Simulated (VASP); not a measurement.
Na2Al2O:

```
Na Al O
1.0
     4.00146    0.00000    0.00000
    -2.00073    3.46537    0.00000
     0.00000    0.00000    6.31326
Na Al O
2 2 1
Cartesian
  2.0007 1.1551 2.2505
  0.0000 2.3102 4.0628
  2.0007 1.1551 4.6679
  0.0000 2.3102 1.6454
  0.0000 0.0000 0.0000
```

The cell was generated, and may not be a known phase.

| Item | Value |
| --- | --- |
| Program | VASP 6.6.1 |
| Task | relaxation of cell and atoms |
| Functional | PBE |
| Potentials or basis | VASP PAW PBE potentials, release 64 (Na_sv, Al, O) |
| Cutoff | 1130 eV |
| k mesh | 6 × 6 × 4 |
| Occupations | gaussian, width 0.1 eV |
| Spin | no spin polarisation |

At the start: pressure 16.7 GPa; volume 17.51 Å³/atom.

**Question.** How do energy, volume and symmetry change on relaxing?

**Answer.** Over 33 steps the energy falls by 1488.2 meV/atom and the volume is 16.56 Å³/atom (-5.4 %); space group P-3m1 (No. 164, to 0.1 Å) before and after.

The path:
```csv
step,energy change (eV),largest force (eV/Å),pressure (GPa),volume (Å³)
1,0.0000,4.8079,16.73,87.54
2,-2.9202,2.6740,0.27,112.78
3,-3.2901,2.1975,-2.35,123.52
4,-3.4152,1.5836,-4.78,147.00
5,-3.4484,1.8039,-4.08,136.76
6,-4.2039,1.8023,-3.96,127.33
7,-5.3083,1.1576,1.97,101.44
8,-5.3319,0.8265,-0.16,106.01
9,-5.3423,0.9453,0.62,104.14
10,-5.8254,0.7120,2.12,100.36
11,-5.9027,0.7279,3.79,98.05
12,-6.2132,0.5306,-0.88,109.70
13,-6.2201,0.5103,-1.33,111.52
14,-6.4404,0.5194,-0.58,108.83
15,-7.0738,0.1233,1.54,98.34
16,-4.7992,3.4380,-3.27,69.89
17,-7.1092,0.3609,1.24,96.62
18,-7.2342,1.0428,-0.58,84.00
19,-7.2341,0.6320,1.16,90.93
20,-7.2696,0.8510,0.47,87.53
21,-7.1510,0.4849,-6.70,86.28
22,-7.3095,0.7002,-2.04,87.13
23,-7.3845,0.3468,-0.59,83.14
24,-7.3849,0.3171,-0.43,82.84
25,-7.4121,0.2810,1.83,81.76
26,-7.4123,0.2832,1.68,81.83
27,-7.4344,0.1662,0.42,83.04
28,-7.4372,0.1080,-0.17,83.67
29,-7.4393,0.0602,-0.26,83.54
30,-7.4400,0.0323,-0.34,83.40
31,-7.4405,0.0594,0.14,82.85
32,-7.4405,0.0544,0.06,82.95
33,-7.4409,0.0242,0.04,82.80
```

Final structure:
```yaml
crystal:
  lattice:
    - [3.11229, 0.00000, 0.00000]
    - [-1.55614, 2.69532, 0.00000]
    - [0.00000, 0.00000, 9.87076]
  atoms:
    - { symbol: Na, position: [0.66667, 0.33333, 0.37224] }
    - { symbol: Na, position: [0.33333, 0.66667, 0.62776] }
    - { symbol: Al, position: [0.66667, 0.33333, 0.86718] }
    - { symbol: Al, position: [0.33333, 0.66667, 0.13282] }
    - { symbol: O, position: [0.00000, 0.00000, 0.00000] }
```

Caveat: a cell axis changed by over 15 % at a fixed basis, so the end point is rough.

Time and hardware: the PBE cell relaxation behind this (5 atoms in its input) needed 32 min (wall time) on one MPI rank of Intel Xeon 6975P-C (Granite Rapids). Launch command: `mpirun -np 1 vasp_std > vasp.out`. The host was shared, so the time is rough.
